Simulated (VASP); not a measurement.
# HC31N (a cell with a defect) in VASP: settings compared

HC31N (a cell with a defect) is run at these levels: LDA, PBE; tasks: single point.

Program: VASP 6.6.1. These are calculated values, not measurements. Logs are shortened: lines on timing, memory, paths and dates and some standing lists are left out, and cuts for length are marked.

**1. The cell of the first run**

The cell holds a defect, 33 atoms: a = 6.186 Å, b = 6.186 Å, c = 6.186 Å, α = 109.47°, β = 109.47°, γ = 109.47°.

**2. Single point, LDA, collinear spin, ferromagnetic start**

The input, INCAR:

```
PREC     = Accurate       # precision mode
ENCUT    = 520            # plane-wave cutoff, eV
EDIFF    = 1E-6           # SCF threshold, eV
ISMEAR   = -1             # smearing method
SIGMA    = 0.01           # smearing width, eV
LREAL    = Auto         
LASPH    = True           # aspherical terms in the spheres
NELM     = 200            # most SCF steps
ALGO     = Normal         # electronic algorithm
ISIF     = 2              # what is computed and relaxed
LWAVE    = False          # write WAVECAR
LCHARG   = False          # write CHGCAR
ISPIN    = 2              # spin polarisation
MAGMOM   = 0.01 0.01 0 0 0 0 0.06 0 0 0 0 0 0 0.01 0 0 0.01 0.01 0.02 0.01 0 0.02 0.02 0 0 0.01 0 0.01 0.01 0 0 0.22 0.15 # initial moments
LORBIT   = 11             # projections on sites
NUPDOWN  = 1.0            # fixed moment
NELECT   = 129.0        
NBANDS   = 91             # bands
GGA_COMPAT= False
```

The input, KPOINTS:

```
Automatic mesh
0
Gamma
  1 1 1
  0.25 0.25 0.25
```

The input, POSCAR:

```
HC31N
1.0
   -3.5716218665      3.5716218665      3.5716218665
    3.5716218665     -3.5716218665      3.5716218665
    3.5716218665      3.5716218665     -3.5716218665
C N H
31 1 1
Direct
    0.0005905642     -0.0058303832      0.0003520775
    0.0006165421      0.2513745776      0.7431513243
    0.0007284268      0.5029725541      0.5012355371
    0.0006965663      0.7522653190      0.2519144341
    0.2506600067      0.0012909268      0.7502431939
    0.2521671104      0.2514881476      0.5012344832
    0.2166096967      0.4673215474      0.2163206650
    0.2521750701      0.7522604038      0.0004500979
    0.5046679497      0.0040860740      0.5044339134
    0.5014415486      0.2514847154      0.2518827003
    0.5014515349      0.5029233239      0.0004305419
    0.5046775388      0.7554403655      0.7530606599
    0.7504834423      0.0012556702      0.2504174509
    0.7433503240      0.2514120696      0.0003707874
    0.7504892368      0.5014745650      0.7502666320
    0.7532811241      0.7554133850      0.5044027417
    0.0032865443      0.0013578444      0.7503529964
   -0.0001447935      0.2506494564      0.4967792022
   -0.0054030493      0.5036607361      0.2526144059
   -0.0001262898      0.7478191592     -0.0003860402
    0.2514671467      0.0001605505      0.5016017387
    0.2528372501      0.2453100180      0.2526034820
    0.2528721205      0.5036573080     -0.0056556512
    0.2514850789      0.7526663727      0.7491321520
    0.5018301549      0.0001426760      0.2512053585
    0.4969773029      0.2506405989     -0.0003985704
    0.5018038072      0.5022017506      0.7490791947
    0.7506492022      0.0014178085      0.0030769256
    0.7506764305      0.2541364014      0.7503868364
    0.7493179972      0.5022134427      0.5015764164
    0.7493074049      0.7525919231      0.2512109609
    0.5247468166      0.7754411913      0.5245037235
    0.0341506040      0.2849684826      0.0339402361
```

Potentials or basis: VASP PAW LDA potentials, release 64 (C, N, H).

On the command line:

```bash
$ cat potpaw_LDA.64/C/POTCAR potpaw_LDA.64/N/POTCAR potpaw_LDA.64/H/POTCAR > POTCAR
$ mpirun -np 1 vasp_std > vasp.out
```

OUTCAR:

```text
PREC = Accurate
   ENCUT = 520
   EDIFF = 1E-6
   ISMEAR = -1
   LREAL = Auto
   LASPH = True
   NELM = 200
   ISIF = 2
   ISPIN = 2
   LORBIT = 11
   NUPDOWN = 1.0
   NELECT = 129.0

 ion  position               nearest neighbor table
   1  0.001  0.994  0.000-  20 1.52  22 1.56  28 1.57  17 1.57
   2  0.001  0.251  0.743-  18 1.52  23 1.56  29 1.57  17 1.57
   3  0.001  0.503  0.501-  19 1.53  24 1.54  18 1.55  30 1.55
   4  0.001  0.752  0.252-  19 1.53  21 1.54  20 1.55  31 1.55
   5  0.251  0.001  0.750-  17 1.53  26 1.54  24 1.54  21 1.54
   6  0.252  0.251  0.501-  22 1.53  27 1.54  18 1.55  21 1.55
   7  0.217  0.467  0.216-  33 1.13  23 1.54  22 1.54  19 1.54  32 1.91
   8  0.252  0.752  0.000-  23 1.53  25 1.54  20 1.55  24 1.55
   9  0.505  0.004  0.504-  32 1.50  29 1.53  21 1.55  25 1.55
  10  0.501  0.251  0.252-  22 1.53  30 1.54  26 1.55  25 1.55
  11  0.501  0.503  0.000-  23 1.53  31 1.54  26 1.55  27 1.55
  12  0.505  0.755  0.753-  32 1.50  28 1.53  27 1.55  24 1.55
  13  0.750  0.001  0.250-  28 1.53  18 1.54  31 1.54  25 1.54
[... 17 lines left out ...]
  31  0.749  0.753  0.251-  13 1.54  11 1.54  16 1.55   4 1.55
  32  0.525  0.775  0.525-  16 1.50  12 1.50   9 1.50   7 1.91
  33  0.034  0.285  0.034-   7 1.13

  LATTYP: Found a body centered cubic cell.
 ALAT       =     7.1432437330

  Lattice vectors:

 A1 = (  -3.5716218665,   3.5716218665,   3.5716218665)
 A2 = (   3.5716218665,  -3.5716218665,   3.5716218665)
 A3 = (   3.5716218665,   3.5716218665,  -3.5716218665)

Analysis of symmetry for initial positions (statically):
=====================================================================
 Subroutine PRICEL returns:
 Original cell was already a primitive cell.

 Routine SETGRP: Setting up the symmetry group for a
 body centered cubic supercell.

 Subroutine GETGRP returns: Found  1 space group operations
 (whereof  1 operations were pure point group operations)
 out of a pool of 48 trial point group operations.

The static configuration has the point symmetry C_1 .

Analysis of symmetry for dynamics (positions and initial velocities):
=====================================================================
 Subroutine PRICEL returns:
 Original cell was already a primitive cell.

 Routine SETGRP: Setting up the symmetry group for a
 body centered cubic supercell.

 Subroutine GETGRP returns: Found  1 space group operations
 (whereof  1 operations were pure point group operations)
 out of a pool of 48 trial point group operations.

The dynamic configuration has the point symmetry C_1 .

Analysis of structural, dynamic, and magnetic symmetry:
=====================================================================
 Subroutine PRICEL returns:
 Original cell was already a primitive cell.

[... 192 lines left out ...]

 E-fermi :   8.4284     XC(G=0): -13.4916

 val. band max:        9.8666333846   @ k =   0.2500   0.2500   0.2500
 cond. band min:      10.4562946251   @ k =   0.2500   0.2500   0.2500
 fundamental gap:      0.5896612405
 Fermi energy:        10.1824242663

 spin component 1

 k-point     1 :       0.2500    0.2500    0.2500
  band No.  band energies     occupation
      1     -11.2668      1.00000
      2     -10.3578      1.00000
      3      -9.8271      1.00000
      4      -9.8266      1.00000
      5      -7.8205      1.00000
      6      -6.1521      1.00000
[... 68 lines left out ...]
     75      16.0352      0.00000
     76      16.0354      0.00000
 Fermi energy:         8.4283780758

 spin component 2

 k-point     1 :       0.2500    0.2500    0.2500
  band No.  band energies     occupation
      1     -11.1028      1.00000
      2     -10.2224      1.00000
      3      -9.8079      1.00000
      4      -9.8074      1.00000
      5      -7.6687      1.00000
      6      -6.0315      1.00000
[... 68 lines left out ...]
     75      16.0647      0.00000
     76      16.0648      0.00000
 [bands above 76 left out]

------------------------ aborting loop because EDIFF is reached ----------------------------------------

  FORCE on cell =-STRESS in cart. coord.  units (eV):
  Direction    XX          YY          ZZ          XY          YZ          ZX
  --------------------------------------------------------------------------------------
  -------------------------------------------------------------------------------------
  Total      -21.4696906    -21.4787636    -21.4640171      3.3640591      3.3650361      3.4043645
  in kB     -188.7469563   -188.8267201   -188.6970792     29.5745254     29.5831144     29.9288633
  external PRESSURE =    -188.7569185 kB  Pullay stress =       0.0000000 kB

 VOLUME and BASIS-vectors are now :
 -----------------------------------------------------------------------------
  energy-cutoff  :      520.00
  volume of cell :      182.25
      direct lattice vectors                 reciprocal lattice vectors
    -3.571621867  3.571621867  3.571621867     0.000000000  0.139992423  0.139992423
     3.571621867 -3.571621867  3.571621867     0.139992423  0.000000000  0.139992423
     3.571621867  3.571621867 -3.571621867     0.139992423  0.139992423  0.000000000

 POSITION                                       TOTAL-FORCE (eV/Angst)
 -----------------------------------------------------------------------------------
      3.54995     -3.54743      3.55165        -0.014880      0.006318     -0.010452
      3.54987      1.75864     -1.75424        -0.008463     -0.014781      0.002539
      3.58405     -0.00360      0.00881        -0.005859     -0.001247      0.001186
      3.58406     -1.78458      1.78955        -0.008268      0.006703      0.001849
      1.78893      3.57024     -1.77971        -0.001095      0.006751      0.006223
      1.78780      1.79265      0.00865        -0.000796     -0.009588      0.000313
[... 25 lines left out ...]
      2.76871      0.97794      2.77045         0.124385      0.101563      0.122040
      1.01705     -0.77460      1.01855        -0.124878     -0.123774     -0.126038
 -----------------------------------------------------------------------------------
    total drift:                                0.054019     -0.007983      0.077355

  FREE ENERGIE OF THE ION-ELECTRON SYSTEM (eV)
  ---------------------------------------------------
  free  energy   TOTEN  =      -329.3983003535 eV

  energy  without entropy=     -329.3983003535  energy(sigma->0) =     -329.39830035

 total charge

# of ion       s       p       d       tot
------------------------------------------
    1        0.815   1.743   0.000   2.557
    2        0.815   1.743   0.000   2.557
    3        0.809   1.749   0.000   2.558
    4        0.809   1.749   0.000   2.558
    5        0.813   1.765   0.000   2.578
    6        0.810   1.749   0.000   2.559
[... 25 lines left out ...]
   32        1.194   2.582   0.000   3.776
   33        0.579   0.088   0.000   0.667
--------------------------------------------------
tot         26.925  56.839   0.000  83.765

 magnetization (x)

# of ion       s       p       d       tot
------------------------------------------
    1        0.004   0.003   0.000   0.008
    2        0.004   0.003   0.000   0.008
    3        0.002   0.003   0.000   0.004
    4        0.002   0.003   0.000   0.004
    5        0.002   0.001   0.000   0.003
    6        0.002   0.003   0.000   0.004
[... 25 lines left out ...]
   32        0.032   0.206   0.000   0.238
   33        0.162   0.005   0.000   0.166
--------------------------------------------------
tot          0.278   0.451   0.000   0.730
```

OSZICAR:

```text
N       E                     dE             d eps       ncg     rms          rms(c)
DAV:   1     0.351392253819E+03    0.35139E+03   -0.68932E+04   364   0.140E+03
DAV:   2    -0.308467864805E+03   -0.65986E+03   -0.62801E+03   442   0.273E+02
DAV:   3    -0.341226128767E+03   -0.32758E+02   -0.32404E+02   456   0.566E+01
DAV:   4    -0.341733081646E+03   -0.50695E+00   -0.50422E+00   440   0.762E+00
DAV:   5    -0.341745569356E+03   -0.12488E-01   -0.12472E-01   424   0.109E+00    0.229E+01
DAV:   6    -0.332556212309E+03    0.91894E+01   -0.70465E+00   440   0.924E+00    0.132E+01
DAV:   7    -0.329362190269E+03    0.31940E+01   -0.81523E+00   392   0.855E+00    0.398E+00
DAV:   8    -0.329401112334E+03   -0.38922E-01   -0.24117E-01   440   0.177E+00    0.212E+00
DAV:   9    -0.329398549339E+03    0.25630E-02   -0.30224E-02   416   0.641E-01    0.832E-01
DAV:  10    -0.329398288576E+03    0.26076E-03   -0.47745E-03   408   0.252E-01    0.197E-01
DAV:  11    -0.329398277599E+03    0.10977E-04   -0.67293E-04   416   0.964E-02    0.755E-02
DAV:  12    -0.329398294120E+03   -0.16520E-04   -0.14307E-04   440   0.440E-02    0.311E-02
DAV:  13    -0.329398298456E+03   -0.43359E-05   -0.23170E-05   432   0.172E-02    0.174E-02
DAV:  14    -0.329398300142E+03   -0.16861E-05   -0.34162E-06   360   0.754E-03    0.720E-03
DAV:  15    -0.329398300353E+03   -0.21176E-06   -0.84702E-07   208   0.356E-03
   1 F= -.32939830E+03 E0= -.32939830E+03  d E =-.691442E-14  mag=     1.0000
```

stdout:

```text
POSCAR found type information on POSCAR C N H
 POSCAR found :  3 types and      33 ions
 scaLAPACK will be used
 LDA part: xc-table for (Slater(with rela. corr.)+CA(PZ))
 , standard interpolation
 POSCAR, INCAR and KPOINTS ok, starting setup
 FFT: planning ... GRIDC
 FFT: planning ... GRID_SOFT
 FFT: planning ... GRID
 WAVECAR not read
 entering main loop
 the old and the new charge density differ
 old charge density:   130.00000 new  129.00000
    0.229E+01
```

Run time: 68 s. Hardware: 1 thread of Intel Xeon 8481C, shared host; peak memory 0.28 GiB.

What came out:

* Free energy: -329.3983 eV
* Largest force: 0.216 eV/Å
* Net moment: 1.00 μB per cell
* Site moments: C +0.01, +0.00, +0.12, -0.00, +0.02 (each value once); N +0.24; H +0.17 μB
* Valence electrons inside the program's atomic spheres: C 2.56, 2.58, 2.52, 2.57 (each value once); N 3.78; H 0.67

Forces in eV/Å, atoms in the order of the input:
```
C   -0.015  0.006 -0.010
C   -0.008 -0.015  0.003
C   -0.006 -0.001  0.001
C   -0.008  0.007  0.002
C   -0.001  0.007  0.006
C   -0.001 -0.010  0.000
C    0.121  0.106  0.110
C    0.005  0.004 -0.007
C   -0.070  0.065 -0.063
C    0.004  0.001 -0.005
C    0.010 -0.002 -0.006
C   -0.065 -0.066  0.059
C    0.012  0.004  0.005
C   -0.008 -0.004 -0.004
C   -0.002 -0.002  0.009
C    0.060 -0.064 -0.067
C   -0.003  0.003  0.007
C   -0.005 -0.002 -0.006
C   -0.015  0.004 -0.003
C    0.001 -0.006 -0.010
C    0.003  0.001 -0.007
C    0.002 -0.017  0.008
C   -0.005  0.005 -0.019
C   -0.002 -0.006  0.000
C   -0.003  0.002  0.004
C   -0.008 -0.002 -0.002
C    0.003  0.010  0.010
C    0.004 -0.002 -0.013
C    0.003 -0.007 -0.011
C    0.003  0.009  0.003
C   -0.001 -0.004  0.012
N    0.124  0.102  0.122
H   -0.125 -0.124 -0.126
```

Caveat: the k points lie up to 1.24 Å⁻¹ apart, too coarse for converged energies, forces and pressures; the cell carries a net charge on a neutralising background, which shifts energy and pressure; the cell is charged against a uniform background, so pressure and absolute levels hang on convention; the total moment is fixed, so each spin has its own Fermi level and the state may be an excited one.

(Part 1 of 2 ends here.)
